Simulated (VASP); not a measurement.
Input of a VASP 6.6.1 run:

INCAR

```
SYSTEM = AlP
ALGO = Normal
EDIFF = 1E-6
ENCUT = 500
GGA_COMPAT = .FALSE.
ISIF = 2
ISMEAR = 0
LASPH = .TRUE.
LCHARG = .FALSE.
LREAL = .FALSE.
LWAVE = .FALSE.
NBANDS = 11
NELM = 120
PREC = Accurate
SIGMA = 0.05
```

Contents of KPOINTS:

```
k-points
0
G
  10 10 10
  0 0 0
```

POSCAR

```
AlP
1.0
    0.0000000000      2.6385393808      2.5862961976
    2.5862961976      0.0000000000      2.5862961976
    2.5862961976      2.6385393808      0.0000000000
Al P
1 1
Direct
    0.0000000000      0.0000000000      0.0000000000
    0.7500000000      0.7500000000      0.7500000000
```

Potentials or basis: VASP PAW LDA potentials, release 64 (Al, P).

Run with:

```console
$ cat potpaw_LDA.64/Al/POTCAR potpaw_LDA.64/P/POTCAR > POTCAR
$ mpirun -np 1 vasp_std > vasp.out
```

Q: Estimate the pressure.

A: 15.0 GPa.

Q: What does it give for the band gap on the k mesh?

A: 1.06 eV, indirect (least direct gap 3.53 eV).

Stress tensor (GPa, compression positive):
```
15.39  0.00  0.00
 0.00 14.27  0.00
 0.00  0.00 15.39
```

 A k mesh can miss the band edges.

The LDA single point behind this (2 atoms in its input) needed 19 s (wall time) on one MPI rank of Intel Xeon 6975P-C (Granite Rapids). The host was shared, so the time is rough.
